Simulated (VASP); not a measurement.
# H2CI2 (Fmm2) in VASP: notebook

The runs below take H2CI2 through relaxation of shape and atoms at fixed volume, relaxation of cell and atoms, with PBE.

Program: VASP 6.6.1. These are calculated values, not measurements. Logs are shortened: lines on timing, memory, paths and dates and some standing lists are left out, and cuts for length are marked.

## 1. The cell of the first run

It takes space group Fmm2 (No. 42, orthorhombic). Conventional cell: a = 8.121 Å, b = 12.955 Å, c = 5.087 Å, α = 90.00°, β = 90.00°, γ = 90.00°. H (site symmetry m) has 1 C at 1.08 Å within 1.5 Å. Within 1.5 Å of C (site symmetry mm2) lie 2 H at 1.08 Å. I (site symmetry m) has 1 C at 2.13 Å and 2 H at 2.67 Å within 2.8 Å.

## 2. Relaxation of shape and atoms at fixed volume, PBE (26.76 Å³/atom)

INCAR

```
SYSTEM = H2CI2
PREC = Accurate ; ENCUT = 600
EDIFF = 1E-6 ; ISMEAR = 0
SIGMA = 0.02 ; LREAL = .FALSE.
LASPH = .TRUE. ; NELM = 80
ALGO = Normal ; ISIF = 4
LWAVE = .FALSE. ; LCHARG = .FALSE.
GGA = PE ; IBRION = 2
NSW = 50 ; EDIFFG = -0.01
```

KPOINTS

```
regular mesh
0
G
  6 6 6
  0 0 0
```

POSCAR

```
H2CI2
1.0
    0.0000000000      6.4773807003      2.5435496822
    4.0603227962      0.0000000000      2.5435496822
    4.0603227962      6.4773807003      0.0000000000
H C I
2 1 2
Direct
    0.7699641936      0.9907977063      0.2300358064
    0.9907977063      0.7699641936      0.0092022937
    0.9986880218      0.9986880218      0.0013119782
    0.3660121860      0.0905578923      0.9094421077
    0.0905578923      0.3660121860      0.6339878140
```

Potentials or basis: VASP PAW PBE potentials, release 64 (H, C, I).

Command:

```bash
cat potpaw_PBE.64/H/POTCAR potpaw_PBE.64/C/POTCAR potpaw_PBE.64/I/POTCAR > POTCAR
mpirun -np 1 vasp_std > vasp.out
```

OUTCAR:

```text
SYSTEM = H2CI2
   PREC = Accurate
   ENCUT = 600
   EDIFF = 1E-6
   ISMEAR = 0
   LREAL = .FALSE.
   LASPH = .TRUE.
   NELM = 80
   ISIF = 4
   GGA = PE
   IBRION = 2
   NSW = 50
   EDIFFG = -0.01

 ion  position               nearest neighbor table
   1  0.770  0.991  0.230-   3 1.08
   2  0.991  0.770  0.009-   3 1.08
   3  0.999  0.999  0.001-   1 1.08   2 1.08   4 2.13   5 2.13
   4  0.366  0.091  0.909-   3 2.13   5 3.57
   5  0.091  0.366  0.634-   3 2.13   4 3.57

  LATTYP: Found a face centered orthorhombic cell.
 ALAT       =     5.0870993644
 B/A-ratio  =     1.5963214026
 C/A-ratio  =     2.5465909888

  Lattice vectors:

 A1 = (   4.0603227962,   6.4773807003,   0.0000000000)
 A2 = (   0.0000000000,   6.4773807003,   2.5435496822)
 A3 = (   4.0603227962,   0.0000000000,   2.5435496822)

Analysis of symmetry for initial positions (statically):
=====================================================================
 Subroutine PRICEL returns:
 Original cell was already a primitive cell.

 Routine SETGRP: Setting up the symmetry group for a
 face centered orthorhombic supercell.

 Subroutine GETGRP returns: Found  4 space group operations
 (whereof  4 operations were pure point group operations)
 out of a pool of  8 trial point group operations.

The static configuration has the point symmetry C_2v.

Analysis of symmetry for dynamics (positions and initial velocities):
=====================================================================
 Subroutine PRICEL returns:
 Original cell was already a primitive cell.

 Routine SETGRP: Setting up the symmetry group for a
 face centered orthorhombic supercell.

 Subroutine GETGRP returns: Found  4 space group operations
 (whereof  4 operations were pure point group operations)
 out of a pool of  8 trial point group operations.

The dynamic configuration has the point symmetry C_2v.

 Subroutine INISYM returns: Found  4 space group operations
 (whereof  4 operations are pure point group operations),
 and found     1 'primitive' translations

----------------------------------------------------------------------------------------

                                     Primitive cell

  volume of cell :     133.7920

  direct lattice vectors                    reciprocal lattice vectors
     0.000000000  6.477380700  2.543549682    -0.123142919  0.077191696  0.196575677
     4.060322796  0.000000000  2.543549682     0.123142919 -0.077191696  0.196575677
[... 126 lines left out ...]
  volume of cell :      133.79
 maximum number of plane-waves:      4486
   NGX = 27   NGY = 19   NGZ = 31

--------------------------------------- Ionic step        1  -------------------------------------------

 number of electron      20.0000000 magnetization

 Free energy of the ion-electron system (eV)
  ---------------------------------------------------
  ext. energy  EPLUGINS =         0.00000000
  ---------------------------------------------------
  free energy    TOTEN  =       -18.65796109 eV

  energy without entropy =      -18.65796109  energy(sigma->0) =      -18.65796109

------------------------ aborting loop because EDIFF is reached ----------------------------------------

  FORCE on cell =-STRESS in cart. coord.  units (eV):
  Direction    XX          YY          ZZ          XY          YZ          ZX
  --------------------------------------------------------------------------------------
  -------------------------------------------------------------------------------------
  Total        0.5766946      1.0239122      0.7180845      0.0000000      0.0000000      0.0000000
  in kB        6.9059952     12.2614855      8.5991582      0.0000000      0.0000000      0.0000000
  external PRESSURE =       9.2555463 kB  Pullay stress =       0.0000000 kB
[... 98 lines left out ...]
  FREE ENERGIE OF THE ION-ELECTRON SYSTEM (eV)
  ---------------------------------------------------
  free  energy   TOTEN  =       -18.6667990863 eV

  energy  without entropy=      -18.6667990863  energy(sigma->0) =      -18.66679909

[... ionic steps 4 to 8 ...]

--------------------------------------- Ionic step        9  -------------------------------------------

 number of electron      20.0000000 magnetization

------------------------ aborting loop because EDIFF is reached ----------------------------------------
[... 73 lines left out ...]
--------------------------------------- Ionic step       11  -------------------------------------------

 number of electron      20.0000000 magnetization

 Free energy of the ion-electron system (eV)
  ---------------------------------------------------
  ext. energy  EPLUGINS =         0.00000000
  ---------------------------------------------------
  free energy    TOTEN  =       -18.66905256 eV

  energy without entropy =      -18.66905256  energy(sigma->0) =      -18.66905256

 E-fermi :   0.0472     XC(G=0):  -7.0641

 val. band max:       -0.0608112773   @ k =   0.0000   0.0000   0.0000
 cond. band min:       2.8799871856   @ k =   0.5000   0.0000   0.5000
 fundamental gap:      2.9407984628
 Fermi energy:         0.0472436952

 k-point     1 :       0.0000    0.0000    0.0000
  band No.  band energies     occupation
      1     -13.5474      2.00000
      2     -11.3165      2.00000
      3      -9.6733      2.00000
      4      -5.1542      2.00000
      5      -4.1589      2.00000
      6      -3.1079      2.00000
      7      -0.6837      2.00000
      8      -0.2670      2.00000
      9      -0.1082      2.00000
     10      -0.0608      2.00000
     11       3.1395      0.00000
     12       4.7534      0.00000
     13       5.0079      0.00000
     14       6.3226      0.00000
[... 377 lines left out ...]
      1     -13.3792      2.00000
      2     -11.4236      2.00000
      3      -9.6072      2.00000
      4      -5.4484      2.00000
      5      -3.9507      2.00000
      6      -3.3875      2.00000
      7      -1.1214      2.00000
      8      -1.0762      2.00000
      9      -0.4009      2.00000
     10      -0.3181      2.00000
     11       3.5613      0.00000
     12       4.6543      0.00000
     13       6.9035      0.00000
     14       6.9181      0.00000

 [... further k-points ...]

------------------------ aborting loop because EDIFF is reached ----------------------------------------

  FORCE on cell =-STRESS in cart. coord.  units (eV):
  Direction    XX          YY          ZZ          XY          YZ          ZX
  --------------------------------------------------------------------------------------
  -------------------------------------------------------------------------------------
  Total        0.0186998      0.0822789      0.0368979      0.0000000      0.0000000      0.0000000
  in kB        0.2239330      0.9853006      0.4418574      0.0000000      0.0000000      0.0000000
  external PRESSURE =       0.5503637 kB  Pullay stress =       0.0000000 kB
[... 20 lines left out ...]
  FREE ENERGIE OF THE ION-ELECTRON SYSTEM (eV)
  ---------------------------------------------------
  free  energy   TOTEN  =       -18.6690525606 eV

  energy  without entropy=      -18.6690525606  energy(sigma->0) =      -18.66905256

 reached required accuracy - stopping structural energy minimisation
```

It took 5.8 min on 1 thread of Intel Xeon 6975P-C (Granite Rapids), shared host; peak memory 0.47 GiB.

Results:

```
Free energy                  : -18.6691 eV
Energy gained by relaxing    : 2.2 meV/atom
Ionic steps                  : 11
Pressure after relaxing      : 0.1 GPa
Largest force after relaxing : 0.004 eV/Å
Band gap on the k mesh       : 2.94 eV (least direct gap 3.04 eV)
```

Forces on the atoms (eV/Å):
```
H   -0.001  0.000 -0.002
H    0.001  0.000 -0.002
C    0.000  0.000  0.001
I    0.000  0.003  0.002
I    0.000 -0.003  0.002
```

Step by step:
```tsv
step	energy change (eV)	largest force (eV/Å)	pressure (GPa)	volume (Å³)
1	0.0000	0.3980	0.93	133.79
2	-0.0069	0.4933	-0.08	133.79
3	-0.0088	0.2937	0.23	133.79
4	-0.0090	0.2477	-0.09	133.79
5	-0.0109	0.0229	0.05	133.79
6	-0.0109	0.0242	0.05	133.79
7	-0.0110	0.0212	0.04	133.79
8	-0.0110	0.0184	0.01	133.79
9	-0.0111	0.0388	0.05	133.79
10	-0.0111	0.0264	0.04	133.79
11	-0.0111	0.0038	0.06	133.79
```

Final structure:
```
CELL_PARAMETERS angstrom
0.00000 6.49893 2.54438
4.04554 0.00000 2.54438
4.04554 6.49893 0.00000
ATOMIC_POSITIONS crystal
H 0.76643 0.99049 0.23357
H 0.99049 0.76643 0.00951
C 0.99797 0.99797 0.00203
I 0.36895 0.09218 0.90782
I 0.09218 0.36895 0.63105
```

Caveat: this functional lacks dispersion, which holds the molecules together, so the pressure and a relaxed volume are unreliable; spin-orbit coupling is left out, which moves the levels of the heavy elements. A k mesh can miss the band edges.

## 3. Relaxation of cell and atoms, PBE

INCAR

```
SYSTEM = H2CI2
PREC = Accurate ; ENCUT = 600
EDIFF = 1E-6 ; ISMEAR = 0
SIGMA = 0.02 ; LREAL = .False.
LASPH = .True. ; NELM = 100
ALGO = Normal ; ISIF = 3
LWAVE = .False. ; LCHARG = .False.
GGA = PE ; IBRION = 2
NSW = 100 ; EDIFFG = -0.005
```

KPOINTS

```
Automatic mesh
0
Gamma
  6 6 6
  0 0 0
```

POSCAR

```
H2CI2
1.0
    0.0000000000      6.5583690178      2.5555677836
    3.9987865545      0.0000000000      2.5555677836
    3.9987865545      6.5583690178      0.0000000000
H C I
2 1 2
Direct
    0.7664260978      0.9929381023      0.2335739022
    0.9929381023      0.7664260978      0.0070618977
    0.9983980400      0.9983980400      0.0016019600
    0.3665865910      0.0916711689      0.9083288311
    0.0916711689      0.3665865910      0.6334134090
```

Potentials or basis: VASP PAW PBE potentials, release 64 (H, C, I).

Command:

```bash
cat potpaw_PBE.64/H/POTCAR potpaw_PBE.64/C/POTCAR potpaw_PBE.64/I/POTCAR > POTCAR
mpirun -np 1 vasp_std > vasp.out
```

Run time: 10 min. Hardware: 1 thread of Intel Xeon 6975P-C (Granite Rapids), shared host; peak memory 0.44 GiB.

The run converged. Its results:

| Item | Value |
| --- | --- |
| Free energy | -18.6692 eV |
| Relaxed volume | 27.01 Å³/atom |
| Relaxed cell | a = 7.010 Å, b = 4.783 Å, c = 7.674 Å, α = 63.61°, β = 37.68°, γ = 78.71° |
| Space group after relaxing (to 0.1 Å) | Fmm2 (No. 42) |
| Energy gained by relaxing | 0.1 meV/atom |
| Ionic steps | 24 |
| Pressure after relaxing | 0.0 GPa |
| Largest force after relaxing | 0.005 eV/Å |
| Band gap on the k mesh | 2.95 eV (least direct gap 3.05 eV) |

Forces in eV/Å, atoms in the order of the input:
```
H   -0.002  0.000 -0.003
H    0.002  0.000 -0.003
C    0.000  0.000  0.003
I    0.000 -0.004  0.002
I    0.000  0.004  0.002
```

The path:
```
step  energy change (eV)  largest force (eV/Å)  pressure (GPa)  volume (Å³)
   1              0.0000                0.0657            0.02       134.04
   2              0.0003                0.1557           -0.04       134.10
   3             -0.0001                0.0110            0.00       134.06
   4             -0.0001                0.0082            0.01       134.07
   5             -0.0002                0.0245            0.05       134.09
   6             -0.0002                0.0239            0.05       134.11
   7             -0.0002                0.0223            0.05       134.16
   8             -0.0002                0.0201            0.03       134.28
   9             -0.0002                0.0200            0.01       134.51
  10             -0.0003                0.0185            0.00       134.58
  11             -0.0003                0.0184           -0.02       134.77
  12             -0.0003                0.0435           -0.08       135.17
  13             -0.0003                0.0270           -0.07       134.94
  14             -0.0003                0.0228           -0.05       134.87
  15             -0.0004                0.0146           -0.02       134.87
  16             -0.0004                0.0130            0.03       134.88
  17             -0.0004                0.0106            0.02       134.88
  18             -0.0004                0.0094            0.02       134.88
  19             -0.0005                0.0066            0.01       134.91
  20             -0.0005                0.0067            0.00       135.00
  21             -0.0005                0.0082            0.00       135.03
  22             -0.0005                0.0123            0.01       135.05
  23             -0.0005                0.0058            0.00       135.04
  24             -0.0005                0.0047            0.00       135.04
```

Final structure:
```yaml
crystal:
  lattice:
    - [0.00000, 6.52502, 2.56197]
    - [4.03900, 0.00000, 2.56197]
    - [4.03900, 6.52502, 0.00000]
  atoms:
    - { symbol: H, position: [0.76763, 0.99210, 0.23237] }
    - { symbol: H, position: [0.99210, 0.76763, 0.00790] }
    - { symbol: C, position: [0.99851, 0.99851, 0.00149] }
    - { symbol: I, position: [0.36691, 0.09086, 0.90914] }
    - { symbol: I, position: [0.09086, 0.36691, 0.63309] }
```

Levels at points of the mesh, in eV from the valence-band top:
```csv
k point,band 7,band 8,band 9,band 10,band 11,band 12,band 13,band 14
"(0.00, 0.00, 0.00)",-0.61,-0.20,-0.05,0.00,3.19,4.82,5.07,6.38
"(0.50, 0.00, 0.00)",-1.08,-0.59,-0.40,-0.07,3.60,4.77,5.90,7.01
"(0.50, 0.50, 0.00)",-1.35,-1.18,-0.26,-0.25,3.25,4.39,7.38,7.60
"(0.50, 0.00, 0.50)",-1.04,-0.22,-0.18,-0.10,2.95,4.50,6.26,6.65
"(0.00, 0.50, 0.50)",-0.92,-0.67,-0.61,-0.17,3.44,4.58,6.89,6.90
```

Caveat: this functional lacks dispersion, which holds the molecules together, so the pressure and a relaxed volume are unreliable; spin-orbit coupling is left out, which moves the levels of the heavy elements.

## 4. Relaxation of shape and atoms at fixed volume, PBE (28.41 Å³/atom)

This run uses another cell than the first one, of 28.41 Å³/atom.

INCAR

```
ALGO = Normal
EDIFF = 1E-6
EDIFFG = -0.01
ENCUT = 600
GGA = PE
IBRION = 2
ISIF = 4
ISMEAR = 0
LASPH = T
LCHARG = F
LREAL = F
LWAVE = F
NELM = 60
NSW = 50
PREC = Accurate
SIGMA = 0.02
```

KPOINTS

```
k-points
0
Gamma
  6 6 6
```

POSCAR

```
H2CI2
1.0
    0.0000000000      6.6082721413      2.5949483723
    4.1423716252      0.0000000000      2.5949483723
    4.1423716252      6.6082721413      0.0000000000
H C I
2 1 2
Direct
    0.7699641936      0.9907977063      0.2300358064
    0.9907977063      0.7699641936      0.0092022937
    0.9986880218      0.9986880218      0.0013119782
    0.3660121860      0.0905578923      0.9094421077
    0.0905578923      0.3660121860      0.6339878140
```

Command:

```bash
cat potpaw_PBE.64/H/POTCAR potpaw_PBE.64/C/POTCAR potpaw_PBE.64/I/POTCAR > POTCAR
mpirun -np 1 vasp_std > vasp.out
```

Run time: 5.5 min. Hardware: 1 thread of Intel Xeon 6975P-C (Granite Rapids), shared host; peak memory 0.5 GiB.

The run converged. Its results:

```
Free energy                  : -18.6694 eV
Energy gained by relaxing    : 2.1 meV/atom
Ionic steps                  : 11
Pressure after relaxing      : -0.1 GPa
Largest force after relaxing : 0.008 eV/Å
Band gap on the k mesh       : 2.99 eV (least direct gap 3.09 eV)
```

Forces in eV/Å, atoms in the order of the input:
```
H    0.007  0.000 -0.003
H   -0.007  0.000 -0.003
C    0.000  0.000 -0.001
I    0.000  0.005  0.003
I    0.000 -0.005  0.003
```

The path:
| step | energy change (eV) | largest force (eV/Å) | pressure (GPa) | volume (Å³) |
| --- | --- | --- | --- | --- |
| 1 | 0.0000 | 0.3327 | -0.87 | 142.07 |
| 2 | -0.0083 | 0.3552 | -0.06 | 142.07 |
| 3 | -0.0087 | 0.2744 | -0.20 | 142.07 |
| 4 | -0.0078 | 0.3072 | 0.04 | 142.07 |
| 5 | -0.0103 | 0.0203 | -0.09 | 142.07 |
| 6 | -0.0103 | 0.0235 | -0.10 | 142.07 |
| 7 | -0.0103 | 0.0139 | -0.11 | 142.07 |
| 8 | -0.0104 | 0.0158 | -0.12 | 142.07 |
| 9 | -0.0104 | 0.0134 | -0.10 | 142.07 |
| 10 | -0.0104 | 0.0142 | -0.09 | 142.07 |
| 11 | -0.0104 | 0.0077 | -0.09 | 142.07 |

Final structure:
```
CELL_PARAMETERS angstrom
0.00000 6.58411 2.59341
4.16004 0.00000 2.59341
4.16004 6.58411 0.00000
ATOMIC_POSITIONS crystal
H 0.77325 0.99092 0.22675
H 0.99092 0.77325 0.00908
C 0.99948 0.99948 0.00052
I 0.36315 0.08922 0.91078
I 0.08922 0.36315 0.63685
```

Levels at points of the mesh, in eV from the valence-band top:
| k point | band 6 | band 7 | band 8 | band 9 | band 10 | band 11 | band 12 | band 13 | band 14 |
| --- | --- | --- | --- | --- | --- | --- | --- | --- | --- |
| (0.00, 0.00, 0.00) | -3.06 | -0.59 | -0.21 | -0.09 | 0.00 | 3.19 | 4.81 | 4.99 | 6.41 |
| (0.50, 0.00, 0.00) | -3.31 | -1.00 | -0.56 | -0.38 | -0.08 | 3.59 | 4.77 | 5.91 | 7.00 |
| (0.50, 0.50, 0.00) | -3.33 | -1.23 | -1.11 | -0.25 | -0.23 | 3.29 | 4.43 | 7.41 | 7.44 |
| (0.50, 0.00, 0.50) | -3.37 | -1.00 | -0.22 | -0.21 | -0.10 | 2.99 | 4.49 | 6.18 | 6.57 |
| (0.00, 0.50, 0.50) | -3.14 | -0.84 | -0.62 | -0.59 | -0.14 | 3.42 | 4.61 | 6.88 | 6.93 |

Caveat: this functional lacks dispersion, which holds the molecules together, so the pressure and a relaxed volume are unreliable; spin-orbit coupling is left out, which moves the levels of the heavy elements. A k mesh can miss the band edges.

## 5. Summary

```tsv
task	cell	gap on the mesh (eV)	pressure (GPa)	relaxed volume (Å³/atom)
relaxation of shape and atoms at fixed volume	relaxed from a = 6.959, b = 4.791, c = 7.645 Å, angles 63.2, 37.9, 78.8°, 5 atoms, atomic positions A	2.94	0.1	26.76
relaxation of cell and atoms	relaxed from a = 7.039, b = 4.746, c = 7.681 Å, angles 64.0, 37.3, 78.7°, 5 atoms, atomic positions B	2.95	0.0	27.01
relaxation of shape and atoms at fixed volume	relaxed from a = 7.100, b = 4.888, c = 7.799 Å, angles 63.2, 37.9, 78.8°, 5 atoms, atomic positions A	2.99	-0.1	28.41
```

Alike in all rows: level PBE; potentials or basis VASP PAW PBE potentials, release 64 (H, C, I); no spin polarisation; k mesh 6 × 6 × 6; cutoff (eV) 600; smearing gaussian 0.02 eV.

Caveats: this functional lacks dispersion, which holds the molecules together, so the pressure and a relaxed volume are unreliable; spin-orbit coupling is left out, which moves the levels of the heavy elements.

Absolute energies hang on the potentials; compare differences alone.
